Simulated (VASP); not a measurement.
# IrC (CsCl type) (Pm-3m) in VASP: further runs

IrC (CsCl type) is run at these levels: LDA; tasks: relaxation of cell and atoms, single point.

All numbers are computed with VASP 6.6.1; they aren't measurements. Logs are shortened: lines on timing, memory, paths and dates and some standing lists are left out, and cuts for length are marked.

## Step 1: The cell of the first run

The structure is cubic, space group Pm-3m (No. 221). Conventional cell: a = 2.652 Å, b = 2.652 Å, c = 2.652 Å, α = 90.00°, β = 90.00°, γ = 90.00°. Ir (site symmetry m-3m) has 8 C at 2.30 Å and 6 Ir at 2.65 Å within 3.0 Å. C (site symmetry m-3m) has 8 Ir at 2.30 Å and 6 C at 2.65 Å within 3.0 Å.

## Step 2: Relaxation of cell and atoms, LDA, target pressure 4.9 GPa, at which the enthalpy is minimised

Input file INCAR:

```
SYSTEM = IrC
  ALGO = Normal
  EDIFF = 1E-7
  EDIFFG = -0.005
  ENCUT = 600
  GGA_COMPAT = .FALSE.
  IBRION = 2
  ISIF = 3
  ISMEAR = -1
  LASPH = .TRUE.
  LCHARG = .FALSE.
  LREAL = .FALSE.
  LWAVE = .FALSE.
  NELM = 120
  NELMIN = 4
  NSW = 60
  PREC = Accurate
  PSTRESS = 49.0
  SIGMA = 0.1
```

Input file KPOINTS:

```
k-points
0
G
  14 14 14
  0 0 0
```

Input file POSCAR:

```
IrC
1.0
    2.6521551814      0.0000000000      0.0000000000
    0.0000000000      2.6521551814      0.0000000000
    0.0000000000      0.0000000000      2.6521551814
Ir C
1 1
Direct
    0.0000000000      0.0000000000      0.0000000000
    0.5000000000      0.5000000000      0.5000000000
```

Potentials or basis: VASP PAW LDA potentials, release 64 (Ir, C).

On the command line:

```console
> cat potpaw_LDA.64/Ir/POTCAR potpaw_LDA.64/C/POTCAR > POTCAR
> mpirun -np 1 vasp_std > vasp.out
```

OUTCAR:

```text
SYSTEM = IrC
   EDIFF = 1E-7
   EDIFFG = -0.005
   ENCUT = 600
   IBRION = 2
   ISIF = 3
   ISMEAR = -1
   LASPH = .TRUE.
   LREAL = .FALSE.
   NELM = 120
   NELMIN = 4
   NSW = 60
   PREC = Accurate
   PSTRESS = 49.0

 ion  position               nearest neighbor table
   1  0.000  0.000  0.000-   2 2.30   2 2.30   2 2.30   2 2.30   2 2.30   2 2.30   2 2.30   2 2.30

   2  0.500  0.500  0.500-   1 2.30   1 2.30   1 2.30   1 2.30   1 2.30   1 2.30   1 2.30   1 2.30

  LATTYP: Found a simple cubic cell.
 ALAT       =     2.6521551814

  Lattice vectors:

 A1 = (   2.6521551814,   0.0000000000,   0.0000000000)
 A2 = (   0.0000000000,   2.6521551814,   0.0000000000)
 A3 = (   0.0000000000,   0.0000000000,   2.6521551814)

Analysis of symmetry for initial positions (statically):
=====================================================================
 Subroutine PRICEL returns:
 Original cell was already a primitive cell.

 Routine SETGRP: Setting up the symmetry group for a
 simple cubic supercell.

 Subroutine GETGRP returns: Found 48 space group operations
 (whereof 48 operations were pure point group operations)
 out of a pool of 48 trial point group operations.

The static configuration has the point symmetry O_h .

Analysis of symmetry for dynamics (positions and initial velocities):
=====================================================================
 Subroutine PRICEL returns:
 Original cell was already a primitive cell.

 Routine SETGRP: Setting up the symmetry group for a
 simple cubic supercell.

 Subroutine GETGRP returns: Found 48 space group operations
 (whereof 48 operations were pure point group operations)
 out of a pool of 48 trial point group operations.

The dynamic configuration has the point symmetry O_h .

 Subroutine INISYM returns: Found 48 space group operations
 (whereof 48 operations are pure point group operations),
 and found     1 'primitive' translations

----------------------------------------------------------------------------------------

                                     Primitive cell

  volume of cell :      18.6551

  direct lattice vectors                    reciprocal lattice vectors
     2.652155181  0.000000000  0.000000000     0.377051843  0.000000000  0.000000000
     0.000000000  2.652155181  0.000000000     0.000000000  0.377051843  0.000000000
     0.000000000  0.000000000  2.652155181     0.000000000  0.000000000  0.377051843

  length of vectors
     2.652155181  2.652155181  2.652155181     0.377051843  0.377051843  0.377051843

  position of ions in fractional coordinates (direct lattice)
     0.000000000  0.000000000  0.000000000
     0.500000000  0.500000000  0.500000000

  ion indices of the primitive-cell ions
   primitive index   ion index
                 1           1
                 2           2

----------------------------------------------------------------------------------------

 KPOINTS: k-points

Automatic generation of k-mesh.
 Grid dimensions read from file:
 generate k-points for:   14   14   14

 Generating k-lattice:

  Cartesian coordinates                     Fractional coordinates (reciprocal lattice)
     0.026932275  0.000000000  0.000000000     0.071428571  0.000000000  0.000000000
     0.000000000  0.026932275  0.000000000     0.000000000  0.071428571  0.000000000
     0.000000000  0.000000000  0.026932275     0.000000000  0.000000000  0.071428571

  Length of vectors
     0.026932275  0.026932275  0.026932275

  Shift w.r.t. Gamma in fractional coordinates (k-lattice)
     0.000000000  0.000000000  0.000000000

 Subroutine IBZKPT returns following result:
 ===========================================

 Found    120 irreducible k-points:

 Following reciprocal coordinates:
            Coordinates               Weight
  0.000000  0.000000  0.000000      1.000000
  0.071429  0.000000  0.000000      6.000000
  0.142857  0.000000  0.000000      6.000000
  0.214286  0.000000  0.000000      6.000000
  0.285714  0.000000  0.000000      6.000000
  0.357143  0.000000  0.000000      6.000000
[... 16 lines left out ...]
  0.285714  0.214286  0.000000     24.000000
  0.357143  0.214286  0.000000     24.000000
 [... further k-points ...]
   k-points           NKPTS =    120   k-points in BZ     NKDIM =    120   number of bands    NBANDS=     10
   number of dos      NEDOS =    301   number of ions     NIONS =      2
   total plane-waves  NPLWV =  13824
   dimension x,y,z NGX =    24 NGY =   24 NGZ =   24
   dimension x,y,z NGXF=    48 NGYF=   48 NGZF=   48
   ions per type =               1   1
   NGX,Y,Z   is equivalent  to a cutoff of  15.04, 15.04, 15.04 a.u.
   NGXF,Y,Z  is equivalent  to a cutoff of  30.09, 30.09, 30.09 a.u.
 SYSTEM =  IrC
   PREC   = accura    normal or accurate (medium, high low for compatibility)
   ISTART =      0    job   : 0-new  1-cont  2-samecut
   ICHARG =      2    charge: 1-file 2-atom 10-const
   ISPIN  =      1    spin polarized calculation?
   LNONCOLLINEAR =      F non collinear calculations
   LSORBIT =      F    spin-orbit coupling
   LASPH  =      T    aspherical Exc in radial PAW
   ENCUT  =  600.0 eV  44.10 Ry    6.64 a.u.   5.30  5.30  5.30*2*pi/ulx,y,z
   NELM   =    120;   NELMIN=  4; NELMDL= -5     # of ELM steps
   EDIFF  = 0.1E-06   stopping-criterion for ELM
   LREAL  =      F    real-space projection
   EDIFFG = -.5E-02   stopping-criterion for IOM
   NSW    =     60    number of steps for IOM
   IBRION =      2    ionic relax: 0-MD 1-quasi-New 2-CG
   NFREE  =      1    steps in history (QN), initial steepest desc. (CG)
   ISIF   =      3    stress and relaxation
   ISYM   =      2    0-nonsym 1-usesym 2-fastsym
   POTIM  = 0.5000    time-step for ionic-motion
   TEBEG  =    0.0;   TEEND  =   0.0 temperature during run
   PSTRESS=   49.0 pullay stress
   NELECT =      13.0000    total number of electrons
   NUPDOWN=      -1.0000    fix difference up-down
   EMIN   =  10.00;   EMAX   =-10.00  energy-range for DOS
   EFERMI =   0.00;   METHOD = LEGACY
   ISMEAR =    -1;   SIGMA  =   0.10  broadening in eV -4-tet -1-fermi 0-gaus
   EFERMI_NEDOS =   21; number of points for ismear=-14 and -15
   IALGO  =     38    algorithm
   IMIX   =      4    mixing-type and parameters
     AMIX     =   0.40;   BMIX     =  1.00
     AMIX_MAG =   1.60;   BMIX_MAG =  1.00
  volume/ion in A,a.u.               =       9.33        62.95
  Fermi-wavevector in a.u.,A,eV,Ry     =   1.451411  2.742769 28.661942  2.106593
  Thomas-Fermi vector in A             =   2.568911
   LORBIT       =      0    0 simple, 1 ext, 2 COOP (PROOUT), +10 PAW based schemes
   GGA     = CA    functional components
   LHFCALC =     F    Hartree Fock is set to
   AEXX    =    0.0000 exact exchange contribution
   IVDW    =     0    specifies the selected vdW correction
   LEPSILON=     F    determine dielectric tensor
   LRPA    =     F    only Hartree local field effects (RPA)
 conjugate gradient relaxation of ions
 non-spin polarized calculation
  energy-cutoff  :      600.00
  volume of cell :       18.66
 maximum number of plane-waves:       640
 NGX is ok and might be reduce to    24

--------------------------------------- Ionic step        1  -------------------------------------------

 number of electron      13.0000000 magnetization

 Free energy of the ion-electron system (eV)
  ---------------------------------------------------
  ext. energy  EPLUGINS =         0.00000000
  ---------------------------------------------------
  free energy    TOTEN  =       -17.17108882 eV

  energy without entropy =      -17.13537593  energy(sigma->0) =      -17.15323237

------------------------ aborting loop because EDIFF is reached ----------------------------------------

  FORCE on cell =-STRESS in cart. coord.  units (eV):
  Direction    XX          YY          ZZ          XY          YZ          ZX
  --------------------------------------------------------------------------------------
  -------------------------------------------------------------------------------------
  Total        2.0109736      2.0109736      2.0109736     -0.0000000      0.0000000     -0.0000000
  in kB      172.7110651    172.7110651    172.7110651     -0.0000000      0.0000000     -0.0000000
  external PRESSURE =     123.7110651 kB  Pullay stress =      49.0000000 kB

 VOLUME and BASIS-vectors are now :
 -----------------------------------------------------------------------------
  energy-cutoff  :      600.00
  volume of cell :       18.66
      direct lattice vectors                 reciprocal lattice vectors
     2.652155181  0.000000000  0.000000000     0.377051843  0.000000000  0.000000000
     0.000000000  2.652155181  0.000000000     0.000000000  0.377051843  0.000000000
     0.000000000  0.000000000  2.652155181     0.000000000  0.000000000  0.377051843
[... 84 lines left out ...]
  FREE ENERGIE OF THE ION-ELECTRON SYSTEM (eV)
  ---------------------------------------------------
  free  energy   TOTEN  =       -17.2084120980 eV

  energy  without entropy=      -17.1712388733  energy(sigma->0) =      -17.18982549

  enthalpy is  TOTEN    =       -16.6208560097 eV   P V=        0.5875560882

--------------------------------------- Ionic step        4  -------------------------------------------

 number of electron      13.0000000 magnetization

 Free energy of the ion-electron system (eV)
  ---------------------------------------------------
  ext. energy  EPLUGINS =         0.00000000
  ---------------------------------------------------
  free energy    TOTEN  =       -17.20797022 eV

  energy without entropy =      -17.17083482  energy(sigma->0) =      -17.18940252

 E-fermi :  11.5725     XC(G=0): -14.2797

 val. band max:       11.5716453273   @ k =   0.3571   0.2143   0.2143
 cond. band min:      11.6025352272   @ k =   0.2143   0.2143   0.0714
 fundamental gap:      0.0308898999
 Fermi energy:        11.5725179678

 k-point     1 :       0.0000    0.0000    0.0000
  band No.  band energies     occupation
      1      -5.0005      2.00000
      2       4.1499      2.00000
      3       4.1499      2.00000
      4      10.3512      1.99999
      5      10.3512      1.99999
      6      10.3512      1.99999
      7      10.8331      1.99877
      8      10.8331      1.99877
      9      10.8331      1.99877
     10      17.3245      0.00000

 k-point     2 :       0.0714    0.0000    0.0000
  band No.  band energies     occupation
      1      -4.8831      2.00000
      2       4.1868      2.00000
      3       4.1977      2.00000
      4       9.5439      2.00000
      5       9.5439      2.00000
      6      10.3671      1.99999
      7      10.5657      1.99992
      8      11.6698      0.54872
      9      11.6698      0.54872
     10      17.5988      0.00000
[... 274 lines left out ...]
 k-point    24 :       0.3571    0.2143    0.0000
  band No.  band energies     occupation
      1      -1.9020      2.00000
      2       2.7683      2.00000
      3       5.3147      2.00000
      4       6.3555      2.00000
      5       7.0622      2.00000
      6       9.4466      2.00000
      7      11.3907      1.72063
      8      13.5770      0.00000
      9      14.8443      0.00000
     10      19.4956      0.00000

 [... further k-points ...]
[... 5 lines left out ...]
  --------------------------------------------------------------------------------------
  -------------------------------------------------------------------------------------
  Total        0.5852586      0.5852586      0.5852586     -0.0000000     -0.0000000     -0.0000000
  in kB       48.8465010     48.8465010     48.8465010     -0.0000000     -0.0000000     -0.0000000
  external PRESSURE =      -0.1534990 kB  Pullay stress =      49.0000000 kB

 VOLUME and BASIS-vectors are now :
 -----------------------------------------------------------------------------
  energy-cutoff  :      600.00
  volume of cell :       19.20
      direct lattice vectors                 reciprocal lattice vectors
     2.677575025  0.000000000 -0.000000000     0.373472261  0.000000000 -0.000000000
    -0.000000000  2.677575025 -0.000000000    -0.000000000  0.373472261 -0.000000000
     0.000000000  0.000000000  2.677575025     0.000000000  0.000000000  0.373472261

 POSITION                                       TOTAL-FORCE (eV/Angst)
 -----------------------------------------------------------------------------------
      0.00000      0.00000      0.00000         0.000000     -0.000000      0.000000
      1.33879      1.33879      1.33879        -0.000000      0.000000      0.000000
 -----------------------------------------------------------------------------------
    total drift:                                0.000000      0.000000     -0.000000

  FREE ENERGIE OF THE ION-ELECTRON SYSTEM (eV)
  ---------------------------------------------------
  free  energy   TOTEN  =       -17.2079702191 eV

  energy  without entropy=      -17.1708348208  energy(sigma->0) =      -17.18940252

  enthalpy is  TOTEN    =       -16.6208724321 eV   P V=        0.5870977870

 reached required accuracy - stopping structural energy minimisation
```

Wall time 56 s (1 thread of Intel Xeon (Emerald Rapids), shared host); peak memory 0.17 GiB.

What came out:

| Property | Result |
| --- | --- |
| Free energy | -17.2080 eV |
| Relaxed volume | 9.60 Å³/atom |
| Relaxed cell | a = 2.678 Å, b = 2.678 Å, c = 2.678 Å, α = 90.00°, β = 90.00°, γ = 90.00° |
| Space group after relaxing (to 0.1 Å) | Pm-3m (No. 221) |
| Energy change on relaxing (the run minimises the enthalpy) | -18.4 meV/atom |
| Ionic steps | 4 |
| Pressure after relaxing | 4.9 GPa |
| Band gap on the k mesh | zero (an odd number of electrons rules out a gap without spin polarisation) |

Step by step:
| step | energy change (eV) | largest force (eV/Å) | pressure (GPa) | volume (Å³) |
| --- | --- | --- | --- | --- |
| 1 | 0.0000 | 0.0000 | 17.27 | 18.66 |
| 2 | 0.0417 | 0.0000 | -20.15 | 20.67 |
| 3 | -0.0373 | 0.0000 | 4.57 | 19.21 |
| 4 | -0.0369 | 0.0000 | 4.88 | 19.20 |

Final structure:
```xyz
2
Lattice="2.6776 0.0000 0.0000 0.0000 2.6776 0.0000 0.0000 0.0000 2.6776" Properties=species:S:1:pos:R:3 pbc="T T T"
Ir    0.0000    0.0000    0.0000
C     1.3388    1.3388    1.3388
```

Levels at points of the mesh, in eV from the Fermi level:
| k point | band 3 | band 4 | band 5 | band 6 | band 7 | band 8 | band 9 | band 10 |
| --- | --- | --- | --- | --- | --- | --- | --- | --- |
| (0.00, 0.00, 0.00) | -7.42 | -1.22 | -1.22 | -1.22 | -0.74 | -0.74 | -0.74 | 5.75 |
| (0.50, 0.00, 0.00) | -6.60 | -5.45 | -5.45 | -0.89 | 0.75 | 4.57 | 4.57 | 9.96 |
| (0.50, 0.50, 0.00) | -5.77 | -5.77 | -3.31 | -3.31 | 0.71 | 0.72 | 0.80 | 6.37 |
| (0.50, 0.50, 0.50) | -9.73 | -8.39 | 0.97 | 0.97 | 5.10 | 5.10 | 5.10 | 5.81 |

Caveat: the cell is relaxed towards a set pressure, so the run minimises the enthalpy, not the energy; spin-orbit coupling is left out, which moves the levels of the heavy elements; an odd number of electrons without spin polarisation forces a metal; a magnetic or distorted state may lie lower.

## Step 3: Single point, LDA

This run uses another cell than the first one, of 9.52 Å³/atom.

Input file INCAR:

```
ALGO = Normal
EDIFF = 1E-6
ENCUT = 600
GGA = CA
GGA_COMPAT = False
ISIF = 2
ISMEAR = -1
LASPH = True
LCHARG = False
LREAL = False
LWAVE = False
NBANDS = 14
NELM = 120
PREC = Accurate
SIGMA = 0.1
```

Input file KPOINTS:

```
k-points
0
Gamma
  14 14 14
```

Input file POSCAR:

```
IrC
1.0
    2.6698888168      0.0000000000      0.0000000000
    0.0000000000      2.6698888168      0.0000000000
    0.0000000000      0.0000000000      2.6698888168
Ir C
1 1
Direct
    0.0000000000      0.0000000000      0.0000000000
    0.5000000000      0.5000000000      0.5000000000
```

Potentials or basis: VASP PAW LDA potentials, release 64 (Ir, C).

On the command line:

```console
> cat potpaw_LDA.64/Ir/POTCAR potpaw_LDA.64/C/POTCAR > POTCAR
> mpirun -np 1 vasp_std > vasp.out
```

It took 28 s on 1 thread of Intel Xeon (Emerald Rapids), shared host; peak memory 0.16 GiB.

Results (log left out):

```yaml
Free_energy: -17.2014 eV
Pressure: 8.4 GPa
Band_gap_on_the_k_mesh: zero (an odd number of electrons rules out a gap without spin polarisation)
```

Levels at points of the mesh, in eV from the Fermi level:
```
           k point  band 2  band 3  band 4  band 5  band 6  band 7  band 8  band 9  band 10  band 11
(0.00, 0.00, 0.00)   -7.52   -7.52   -1.23   -1.23   -1.23   -0.77   -0.77   -0.77     5.86    16.68
(0.50, 0.00, 0.00)  -11.07   -6.68   -5.51   -5.51   -0.89    0.76    4.61    4.61    10.03    10.24
(0.50, 0.50, 0.00)   -6.63   -5.83   -5.83   -3.35   -3.35    0.70    0.75    0.82     6.44    13.39
(0.50, 0.50, 0.50)   -9.84   -9.84   -8.41    0.99    0.99    5.15    5.15    5.15     5.83     5.83
```

Caveat: the cell stands under pressure; spin-orbit coupling is left out, which moves the levels of the heavy elements; an odd number of electrons without spin polarisation forces a metal; a magnetic or distorted state may lie lower.

The gap in the log of VASP goes by the Fermi energy; the results here count the filled bands.